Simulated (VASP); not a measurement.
# I (Cmce) in VASP: electric field gradients with r2SCAN

Aim: the electric field gradients of I with r2SCAN.

Everything below comes from runs of VASP 6.6.1. Logs are shortened: lines on timing, memory, paths and dates and some standing lists are left out, and cuts for length are marked.

## 1. The cell of the first run

It takes space group Cmce (No. 64, orthorhombic). Conventional cell: a = 7.255 Å, b = 4.795 Å, c = 9.780 Å, α = 90.00°, β = 90.00°, γ = 90.00°. I (site symmetry m) has 3 I at 2.80 to 3.47 Å within 3.7 Å.

## 2. Electric field gradients, r2SCAN

POSCAR reads:

```
I
1.0
    3.6275000000     -2.3975000000      0.0000000000
    3.6275000000      2.3975000000      0.0000000000
    0.0000000000      0.0000000000      9.7800000000
I
4
Direct
    0.8460944319      0.1539055681      0.1216036680
    0.6539055681      0.3460944319      0.6216036680
    0.1539055681      0.8460944319      0.8783963320
    0.3460944319      0.6539055681      0.3783963320
```

INCAR.step1 reads:

```
SYSTEM = I
PREC     = Accurate       ! precision mode
ENCUT    = 520            ! plane-wave cutoff, eV
ISMEAR   = -1             ! smearing method
SIGMA    = 0.05           ! smearing width, eV
LREAL    = .False.        ! projectors in reciprocal space
LASPH    = .True.         ! aspherical terms in the spheres
NELM     = 60             ! most SCF steps
NBANDS   = 22             ! bands
GGA      = PE             ! functional
ALGO     = Normal         ! electronic algorithm
EDIFF    = 1E-4           ! SCF threshold, eV
LWAVE    = .True.         ! write WAVECAR
LCHARG   = .False.        ! write CHGCAR
```

INCAR.step2 reads:

```
SYSTEM = I
PREC     = Accurate       ! precision mode
ENCUT    = 520            ! plane-wave cutoff, eV
EDIFF    = 1E-8           ! SCF threshold, eV
ISMEAR   = -1             ! smearing method
SIGMA    = 0.05           ! smearing width, eV
LREAL    = .False.        ! projectors in reciprocal space
LASPH    = .True.         ! aspherical terms in the spheres
NELM     = 60             ! most SCF steps
ALGO     = Normal         ! electronic algorithm
ISIF     = 2              ! what is computed and relaxed
LWAVE    = .False.        ! write WAVECAR
LCHARG   = .False.        ! write CHGCAR
METAGGA  = R2SCAN         ! meta-GGA
LMIXTAU  = .True.       
LEFG     = .True.       
NBANDS   = 22             ! bands
ISTART   = 1
```

KPOINTS reads:

```
regular mesh
0
Gamma
  8 8 4
  0 0 0
```

Potentials or basis: VASP PAW PBE potentials, release 64 (I).

On the command line:

```console
$ cat potpaw_PBE.64/I/POTCAR > POTCAR
$ cp INCAR.step1 INCAR
$ mpirun -np 1 vasp_std > vasp.out
$ cp INCAR.step2 INCAR
$ mpirun -np 1 vasp_std > vasp.out
```

OUTCAR:

```text
SYSTEM = I
   PREC = Accurate
   ENCUT = 520
   EDIFF = 1E-8
   ISMEAR = -1
   LREAL = .False.
   LASPH = .True.
   NELM = 60
   ISIF = 2
   METAGGA = R2SCAN
   ISTART = 1

 ion  position               nearest neighbor table
   1  0.846  0.154  0.122-   3 2.80   4 3.47   4 3.47
   2  0.654  0.346  0.622-   4 2.80   3 3.47   3 3.47
   3  0.154  0.846  0.878-   1 2.80   2 3.47   2 3.47
   4  0.346  0.654  0.378-   2 2.80   1 3.47   1 3.47

  LATTYP: Found a base centered orthorhombic cell.
 ALAT       =     4.7950000000
 B/A-ratio  =     1.5130344108
 C/A-ratio  =     2.0396246090

  Lattice vectors:

 A1 = (  -3.6275000000,  -2.3975000000,   0.0000000000)
 A2 = (   3.6275000000,  -2.3975000000,   0.0000000000)
 A3 = (   0.0000000000,   0.0000000000,   9.7800000000)

Analysis of symmetry for initial positions (statically):
=====================================================================
 Subroutine PRICEL returns:
 Original cell was already a primitive cell.

 Routine SETGRP: Setting up the symmetry group for a
 base centered orthorhombic supercell.

 Subroutine GETGRP returns: Found  8 space group operations
 (whereof  4 operations were pure point group operations)
 out of a pool of  8 trial point group operations.

The static configuration has the point symmetry C_2h.
 The point group associated with its full space group is D_2h.

Analysis of symmetry for dynamics (positions and initial velocities):
=====================================================================
 Subroutine PRICEL returns:
 Original cell was already a primitive cell.

 Routine SETGRP: Setting up the symmetry group for a
 base centered orthorhombic supercell.

 Subroutine GETGRP returns: Found  8 space group operations
 (whereof  4 operations were pure point group operations)
 out of a pool of  8 trial point group operations.

The dynamic configuration has the point symmetry C_2h.
 The point group associated with its full space group is D_2h.

[... 142 lines left out ...]
  ---------------------------------------------------
  ext. energy  EPLUGINS =         0.00000000
  ---------------------------------------------------
  free energy    TOTEN  =       -98.18983394 eV

  energy without entropy =      -98.18983296  energy(sigma->0) =      -98.18983345

 E-fermi :   2.8148     XC(G=0):  -8.4351

 val. band max:        2.2246819247   @ k =   0.5000   0.0000   0.5000
 cond. band min:       3.4033860954   @ k =   0.5000   0.5000   0.2500
 fundamental gap:      1.1787041707
 Fermi energy:         2.8148188543

 k-point     1 :       0.0000    0.0000    0.0000
  band No.  band energies     occupation
      1     -11.5636      2.00000
      2     -10.9114      2.00000
      3      -9.8515      2.00000
      4      -8.6745      2.00000
      5      -2.2644      2.00000
      6      -0.8482      2.00000
[... 589 lines left out ...]
     21      10.0636      0.00000
     22      10.3351      0.00000

 [... further k-points ...]

------------------------ aborting loop because EDIFF is reached ----------------------------------------

  FORCE on cell =-STRESS in cart. coord.  units (eV):
  Direction    XX          YY          ZZ          XY          YZ          ZX
  --------------------------------------------------------------------------------------
  -------------------------------------------------------------------------------------
  Total        0.8083775     -0.6277445     -1.1640282      0.0000000      0.0000000      0.0000000
  in kB        7.6135976     -5.9123290    -10.9632465      0.0000000      0.0000000      0.0000000
  external PRESSURE =      -3.0873259 kB  Pullay stress =       0.0000000 kB

 VOLUME and BASIS-vectors are now :
 -----------------------------------------------------------------------------
  energy-cutoff  :      520.00
  volume of cell :      170.11
      direct lattice vectors                 reciprocal lattice vectors
     3.627500000 -2.397500000  0.000000000     0.137835975 -0.208550574  0.000000000
     3.627500000  2.397500000  0.000000000     0.137835975  0.208550574  0.000000000
     0.000000000  0.000000000  9.780000000     0.000000000  0.000000000  0.102249489

 POSITION                                       TOTAL-FORCE (eV/Angst)
 -----------------------------------------------------------------------------------
      3.62750     -1.65952      1.18928         0.000000     -0.093309     -0.206838
      3.62750     -0.73798      6.07928         0.000000      0.093309     -0.206838
      3.62750      1.65952      8.59072         0.000000      0.093309      0.206838
      3.62750      0.73798      3.70072         0.000000     -0.093309      0.206838
 -----------------------------------------------------------------------------------
    total drift:                                0.000000      0.000000     -0.000000

  FREE ENERGIE OF THE ION-ELECTRON SYSTEM (eV)
  ---------------------------------------------------
  free  energy   TOTEN  =       -98.1898339437 eV

  energy  without entropy=      -98.1898329635  energy(sigma->0) =      -98.18983345

 Electric field gradients (V/A^2)
---------------------------------------------------------------------
 ion       V_xx      V_yy      V_zz      V_xy      V_xz      V_yz
---------------------------------------------------------------------
   1    -767.413    24.160   743.253    -0.000    -0.000   698.622
   2    -767.413    24.160   743.253     0.000     0.000  -698.622
   3    -767.413    24.160   743.253    -0.000    -0.000   698.622
   4    -767.413    24.160   743.253    -0.000     0.000  -698.622
---------------------------------------------------------------------

 Electric field gradients after diagonalization (V/A^2)
 (convention: |V_zz| > |V_xx| > |V_yy|)
----------------------------------------------------------------------
 ion       V_xx      V_yy      V_zz     asymmetry (V_yy - V_xx)/ V_zz
----------------------------------------------------------------------
   1    -767.413  -402.007  1169.420       0.312
   2    -767.413  -402.007  1169.420       0.312
   3    -767.413  -402.007  1169.420       0.312
   4    -767.413  -402.007  1169.420       0.312
----------------------------------------------------------------------

           NMR quadrupolar parameters

 Cq : quadrupolar parameter    Cq=e*Q*V_zz/h
 eta: asymmetry parameters     (V_yy - V_xx)/ V_zz
 Q  : nuclear electric quadrupole moment in mb (millibarn)
----------------------------------------------------------------------
 ion       Cq(MHz)       eta       Q (mb)
----------------------------------------------------------------------
   1       2.828       0.312       1.000
   2       2.828       0.312       1.000
   3       2.828       0.312       1.000
   4       2.828       0.312       1.000
----------------------------------------------------------------------
```

OUTCAR.step1:

```text
SYSTEM = I
   PREC = Accurate
   ENCUT = 520
   ISMEAR = -1
   LREAL = .False.
   LASPH = .True.
[... 831 lines left out ...]
      3.62750     -0.73798      6.07928         0.000000      0.018634     -0.019486
      3.62750      1.65952      8.59072         0.000000      0.018634      0.019486
      3.62750      0.73798      3.70072         0.000000     -0.018634      0.019486
 -----------------------------------------------------------------------------------
    total drift:                                0.000000      0.000000     -0.000000

  FREE ENERGIE OF THE ION-ELECTRON SYSTEM (eV)
  ---------------------------------------------------
  free  energy   TOTEN  =        -5.9768202890 eV

  energy  without entropy=       -5.9768146298  energy(sigma->0) =       -5.97681746
```

Run time: 26 min. Hardware: 1 thread of Oxide Virtual Turin-like, shared host; peak memory 0.38 GiB.

What came out:

```yaml
Free_energy: -98.1898 eV
Pressure: -0.3 GPa
Largest_force: 0.227 eV/Å
Band_gap_on_the_k_mesh: 1.18 eV (least direct gap 1.42 eV)
Largest_electric_field_gradient_by_atom: I +1169.4 V/Å²
```

Forces on the atoms (eV/Å):
```
I    0.000 -0.093 -0.207
I    0.000  0.093 -0.207
I    0.000  0.093  0.207
I    0.000 -0.093  0.207
```

Levels at points of the mesh, in eV from the valence-band top:
```csv
k point,band 11,band 12,band 13,band 14,band 15,band 16,band 17,band 18
"(0.00, 0.00, 0.00)",-0.98,-0.48,-0.17,-0.08,1.34,2.06,5.67,6.03
"(0.50, 0.00, 0.00)",-1.36,-1.36,-0.54,-0.54,2.22,2.22,5.99,5.99
"(0.50, 0.50, 0.00)",-1.81,-1.48,-0.70,-0.33,1.19,1.69,5.54,6.44
"(0.00, 0.00, 0.50)",-0.89,-0.89,-0.12,-0.12,1.53,1.53,6.36,6.36
"(0.50, 0.00, 0.50)",-0.80,-0.80,0.00,0.00,1.60,1.60,6.40,6.40
"(0.50, 0.50, 0.50)",-1.20,-1.20,-1.03,-1.03,1.29,1.29,6.55,6.55
```

Electric field gradients, principal values (V/Å²):
```
atom     least    middle  greatest (by size)
 1 I  -402.007  -767.413            1169.420
 2 I  -402.007  -767.413            1169.420
 3 I  -402.007  -767.413            1169.420
 4 I  -402.007  -767.413            1169.420
```

Caveat: without QUAD_EFG the Cq values of the log hold for a quadrupole moment of 1 mb, not for the nuclei; the PAW data sets were made with another functional, which shifts forces and pressure a little; spin-orbit coupling is left out, which moves the levels of the heavy elements. A k mesh can miss the band edges.
